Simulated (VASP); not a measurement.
A run of VASP 6.6.1 is set up as follows.

File INCAR:

```
PREC = Accurate
ENCUT = 600
EDIFF = 1E-6
ISMEAR = 0
SIGMA = 0.01
LREAL = False
LASPH = True
NELM = 120
ALGO = Normal
ISIF = 2
LWAVE = False
LCHARG = False
GGA = PS
NBANDS = 11
GGA_COMPAT = False
```

File KPOINTS:

```
Automatic mesh
0
Gamma
  4 4 4
```

The input POSCAR:

```
BeTe
1.0
    0.0000000000      2.8286228760      2.8286228760
    2.8286228760      0.0000000000      2.8286228760
    2.8286228760      2.8286228760      0.0000000000
Be Te
1 1
Direct
    0.0000000000      0.0000000000      0.0000000000
    0.2500000000      0.2500000000      0.2500000000
```

Potentials or basis: VASP PAW PBE potentials, release 64 (Be, Te).

Command:

```console
$ cat potpaw_PBE.64/Be/POTCAR potpaw_PBE.64/Te/POTCAR > POTCAR
$ mpirun -np 1 vasp_std > vasp.out
```

Problem. Estimate the pressure.

Solution. -0.9 GPa.

Problem. Predict the band gap on the k mesh.

Solution. 1.87 eV, indirect (least direct gap 3.60 eV).

Caveat: the k points lie up to 0.48 Å⁻¹ apart; the PAW data sets were made with another functional, which shifts forces and pressure a little; spin-orbit coupling is left out, which moves the levels of the heavy elements. PBEsol gaps usually lie below the measured ones, often by a third to a half.

The PBEsol single point behind this (2 atoms in its input) took 8.2 s on one MPI rank of Intel Xeon 8259CL. The host was shared with other jobs.
